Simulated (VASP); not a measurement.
CoSi: single point with PBE

CoSi:

```xyz
8
Lattice="3.7662 0.0000 0.0000 0.0000 5.0955 0.0000 0.0000 0.0000 4.4308" Properties=species:S:1:pos:R:3 pbc="T T T"
Co    0.5462    0.7389    0.6426
Co    1.3369    4.3565    2.8580
Co    2.4293    1.8088    3.7883
Co    3.2200    3.2867    1.5729
Si    3.1755    4.2963    3.7359
Si    2.4738    0.7992    1.5205
Si    1.2924    3.3469    0.6949
Si    0.5907    1.7486    2.9104
```

This cell differs from its parent crystal: strain -0.1500 x Voigt [1, -1, 0, 0, 0, 0].

| Property | Result |
| --- | --- |
| Program | VASP 6.6.1 |
| Task | single point |
| Functional | PBE |
| Potentials or basis | VASP PAW PBE potentials, release 64 (Co, Si) |
| Cutoff | 520 eV |
| k mesh | 10 × 10 × 10 |
| Occupations | gaussian, width 0.15 eV |
| Spin | no spin polarisation |
| Dipole correction | no |
| Further INCAR settings | ALGO = Normal; EDIFF = 1e-06; NBANDS = 36 |

```json
{
 "Pressure": "24.6 GPa",
 "Largest force": "1.609 eV/Å",
 "Band gap on the k mesh": "zero (bands 26 and 27 overlap by 0.67 eV)"
}
```

Forces on the atoms (eV/Å):
```
Co   0.725 -0.551 -1.032
Co  -0.725  0.551 -1.032
Co   0.725  0.551  1.032
Co  -0.725 -0.551  1.032
Si   0.596 -0.167  1.485
Si  -0.596  0.167  1.485
Si   0.596  0.167 -1.485
Si  -0.596 -0.167 -1.485
```

Stress tensor (GPa, compression positive):
```
 77.22   0.00   0.00
  0.00 -13.51   0.00
  0.00   0.00  10.09
```

Levels at points of the mesh, in eV from the Fermi level:
```
           k point  band 22  band 23  band 24  band 25  band 26  band 27  band 28  band 29  band 30  band 31
(0.00, 0.00, 0.00)    -0.85    -0.83    -0.69    -0.28    -0.21     0.04     1.87     2.30     2.38     2.43
(0.50, 0.00, 0.00)    -1.55    -1.13    -1.13    -0.69    -0.69     0.33     0.33     1.41     1.41     3.56
(0.00, 0.50, 0.00)    -1.07    -0.72    -0.72    -0.32    -0.32     0.81     0.81     2.31     2.31     2.75
(0.50, 0.50, 0.00)    -1.80    -1.19    -1.19    -0.26    -0.26     0.39     0.39     1.95     1.95     2.68
(0.00, 0.00, 0.50)    -1.49    -0.87    -0.87    -0.25    -0.25     0.58     0.58     1.95     1.95     4.52
(0.50, 0.00, 0.50)    -1.70    -1.46    -1.46    -0.27    -0.27     0.03     0.03     1.25     1.25     1.75
(0.00, 0.50, 0.50)    -1.32    -0.86    -0.86     0.27     0.27     1.30     1.30     2.87     2.87     2.97
(0.50, 0.50, 0.50)    -1.44    -1.44    -1.44    -0.40    -0.40    -0.40    -0.40     3.81     3.81     3.81
```

Wall time 5.6 min on 1 thread of Intel(R) Xeon(R) 6975P-C (Granite Rapids), with other jobs on the host, peak memory 0.56 GiB.

Caveat: the cell differs from its parent crystal (strain -0.1500 x Voigt [1, -1, 0, 0, 0, 0]); the stress differs along the axes, from -14 to 77 GPa; the run has no spin polarisation; forces of over 1 eV/Å act on the atoms, so gaps and moduli don't describe the material at rest. Spin polarisation is off, so any magnetic state and its effect on volume and gap are missing.
